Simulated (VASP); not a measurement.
Input of a VASP 6.6.1 run:

File POSCAR:

```
Ta3N
1.0
    3.1569506103      0.0000000000      0.0000000000
   -1.5784753052      2.7339994270      0.0000000000
    0.0000000000      0.0000000000      6.8223416495
Ta N
3 1
Direct
    0.0000000000      0.0000000000      0.5000000000
    0.3333333333      0.6666666667      0.1755176138
    0.6666666667      0.3333333333      0.8244823862
    0.0000000000      0.0000000000      0.0000000000
```

File INCAR.step1:

```
SYSTEM = Ta3N
ALGO = Normal ; EDIFF = 1E-4
ENCUT = 520 ; GGA = PE
ISMEAR = 0 ; LASPH = .True.
LCHARG = .False. ; LREAL = .False.
LWAVE = .True. ; NBANDS = 27
NELM = 80 ; PREC = Accurate
SIGMA = 0.15
```

File INCAR.step2:

```
SYSTEM = Ta3N
ALGO = Normal ; EDIFF = 1E-7
ENCUT = 520 ; ISIF = 2
ISMEAR = 0 ; ISTART = 1
LASPH = .True. ; LCHARG = .False.
LMIXTAU = .True. ; LREAL = .False.
LWAVE = .False. ; METAGGA = R2SCAN
NBANDS = 27 ; NELM = 80
PREC = Accurate ; SIGMA = 0.15
```

File KPOINTS:

```
k-points
0
Gamma
  24 24 8
  0 0 0
```

Potentials or basis: VASP PAW PBE potentials, release 64 (Ta_pv, N).

Run with:

```sh
$ cat potpaw_PBE.64/Ta_pv/POTCAR potpaw_PBE.64/N/POTCAR > POTCAR
$ cp INCAR.step1 INCAR
$ mpirun -np 1 vasp_std > vasp.out
$ cp INCAR.step2 INCAR
$ mpirun -np 1 vasp_std > vasp.out
```

Task: Predict the largest force.

Result: 0.951 eV/Å.

Task: What does it give for the band gap on the k mesh?

Result: Zero (bands 19 and 20 overlap by 0.69 eV).

Task: What does it give for the pressure?

Result: 2.1 GPa.

Forces on the atoms (eV/Å):
```
Ta   0.000  0.000  0.000
Ta   0.000  0.000 -0.951
Ta   0.000  0.000  0.951
N    0.000  0.000  0.000
```

Caveat: the stress differs along the axes, from -5 to 17 GPa; the PAW data sets were made with another functional, which shifts forces and pressure a little; spin-orbit coupling is left out, which moves the levels of the heavy elements.

Run time: the r2SCAN single point behind this (4 atoms in its input) took 63 min (wall time) on one MPI rank of virtual AMD Turin. The host was shared with other jobs.
